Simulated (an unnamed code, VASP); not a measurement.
**One calculation of NaB2, two programs**

```
Na B
1.0
     0.00000    3.12767    3.12767
     3.12767    0.00000    3.12767
     3.12767    3.12767    0.00000
Na B
2 4
Direct
  0.25000 0.25000 0.25000
  0.50000 0.50000 0.50000
  0.31063 0.89646 0.89646
  0.89646 0.31063 0.89646
  0.89646 0.89646 0.31063
  0.89646 0.89646 0.89646
```

Alike in both runs: functional PBE; k mesh 10 × 10 × 10; occupations gaussian, width 0.1 eV; no spin polarisation.

The unnamed code relaxed the structure, and its values are those at the end. VASP's run is a single point on that final structure, the one shown.

```csv
,VASP,unnamed code
version,VASP 6.6.1,unnamed code
potentials or method,"VASP PAW PBE potentials, release 64 (Na_pv, B)","scalar-relativistic, plane waves, PAW"
plane-wave cutoff (eV),520,420
valence electrons in the cell,26,30
```

|  | VASP | unnamed code | unnamed code less VASP |
| --- | --- | --- | --- |
| gap on the k mesh at the Fermi level (eV) | none | none | - |
| pressure (GPa) | 0.2 | 0.0 | -0.15 |
| rms of the force components (eV/Å) | 0.005 | 0.003 | -0.0026 |

A gap of «none» marks a metal or a gap that the smearing closes. VASP's potentials hold 26 valence electrons a cell and the unnamed code's 30, so a difference there can come from the potentials and not from the codes.

Run times:

|  | unnamed code | VASP |
| --- | --- | --- |
| wall time | 22 s | not given |
| run on | 1 thread | 1 core |
| processor | Arm Neoverse V2 | Intel Xeon Platinum 8488C (Sapphire Rapids) |
| launch command | `dft run input.yaml --threads 1 --pin off --max-ram 2560MiB --backend cpu --events-out ev --progress --plain --runs-dir out` | `mpirun -np 1 vasp_std > vasp.out` |

Each time is that of a single run on a host shared with other jobs, which can slow it. The unnamed code's time covers its whole relaxation, of 4 steps. The unnamed code was a development build. These times show the scale of the cost.
